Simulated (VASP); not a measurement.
Write the native input for VASP 6.6.1 that does the following.

| Quantity | Value |
| --- | --- |
| Task | single point |
| Functional | PBE |
| Potentials or basis | VASP PAW PBE potentials, release 64 (Rh_pv, Sn_d, La) |
| Cutoff | 500 eV |
| k mesh | 7 × 7 × 7 |
| Occupations | fermi-dirac, width 0.1 eV |
| Spin | no spin polarisation |
| Dipole correction | no |
| Further INCAR settings | ALGO = Normal; EDIFF = 1e-06; NBANDS = 43 |

The structure of LaSnRh3 lies in POSCAR:

```
LaSnRh3
1.0
    4.6168940000      0.0000000000      0.0000000000
    0.0000000000      4.6168940000      0.0000000000
    0.0000000000      0.0000000000      4.6168940000
Rh Sn La
3 1 1
Direct
    0.0000000000      0.5000000000      0.5000000000
    0.5000000000      0.0000000000      0.5000000000
    0.5000000000      0.5000000000      0.0000000000
    0.5000000000      0.5000000000      0.5000000000
    0.0000000000      0.0000000000      0.0000000000
```

These files were run (other wordings do the same):

INCAR

```
SYSTEM = LaSnRh3
PREC = Accurate
ENCUT = 500
EDIFF = 1E-6
ISMEAR = -1
SIGMA = 0.1
LREAL = .False.
LASPH = .True.
NELM = 200
ALGO = Normal
ISIF = 2
LWAVE = .False.
LCHARG = .False.
GGA = PE
NBANDS = 43
GGA_COMPAT = .False.
LMAXMIX = 6
```

KPOINTS

```
regular mesh
0
Gamma
  7 7 7
  0 0 0
```

Potentials or basis: VASP PAW PBE potentials, release 64 (Rh_pv, Sn_d, La).

Run with:

```console
$ cat potpaw_PBE.64/Rh_pv/POTCAR potpaw_PBE.64/Sn_d/POTCAR potpaw_PBE.64/La/POTCAR > POTCAR
$ mpirun -np 1 vasp_std > vasp.out
```

It gave:

- Pressure: 24.0 GPa
- Band gap on the k mesh: zero (bands 35 and 36 overlap by 1.10 eV)

Caveat: the cell stands under pressure; spin-orbit coupling is left out, which moves the levels of the heavy elements.

It took 100 s on 1 thread of Intel(R) Xeon(R) Processor (Emerald Rapids), on a shared host, peak memory 0.26 GiB.
